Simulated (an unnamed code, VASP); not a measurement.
One calculation of ScF6, two programs

```xyz
7
Lattice="4.5823 0.0000 0.0000 -2.2912 3.9684 0.0000 0.0000 0.0000 6.7136" Properties=species:S:1:pos:R:3 pbc="T T T"
Sc    0.0000    0.0000    0.0000
F     0.0000    0.0000    1.8549
F     0.0000    0.0000    4.8587
F     0.0000    2.6456    5.8663
F     0.0000    2.6456    0.8472
F     2.2912    1.3228    0.8472
F     2.2912    1.3228    5.8663
```

Alike in both runs: functional PBE; k mesh 4 × 4 × 3; occupations gaussian, width 0.2 eV; no spin polarisation.

The unnamed code relaxed the structure, and its values are those at the end. VASP's run is a single point on that final structure, the one shown.

|  | VASP | unnamed code |
| --- | --- | --- |
| version | VASP 6.6.1 | unnamed code |
| potentials or method | VASP PAW PBE potentials, release 64 (Sc_sv, F) | scalar-relativistic, plane waves, PAW |
| plane-wave cutoff (eV) | 600 | 420 |
| valence electrons in the cell | 53 | 53 |

```tsv
	VASP	unnamed code	unnamed code less VASP
gap on the k mesh at the Fermi level (eV)	none	none	-
pressure (GPa)	0.4	0.3	-0.10
rms of the force components (eV/Å)	0.102	0.025	-0.0767
```

A gap of «none» marks a metal or a gap that the smearing closes. The functional is the same, so the differences come from potentials, cutoffs and numerics.

The k mesh is coarse, so the values compare programs but aren't converged.

Cost of the runs:

- unnamed code: 15 s of wall time on 1 thread of an AMD EPYC 9R45 (Zen 5), started by `dft run input.yaml --threads 1 --pin off --max-ram 2560MiB --backend cpu --events-out ev --progress --plain --runs-dir out`.

Each run was timed once on a shared host, so it is rough. The unnamed code's time covers its whole relaxation, of 17 steps. The unnamed code was a development build.
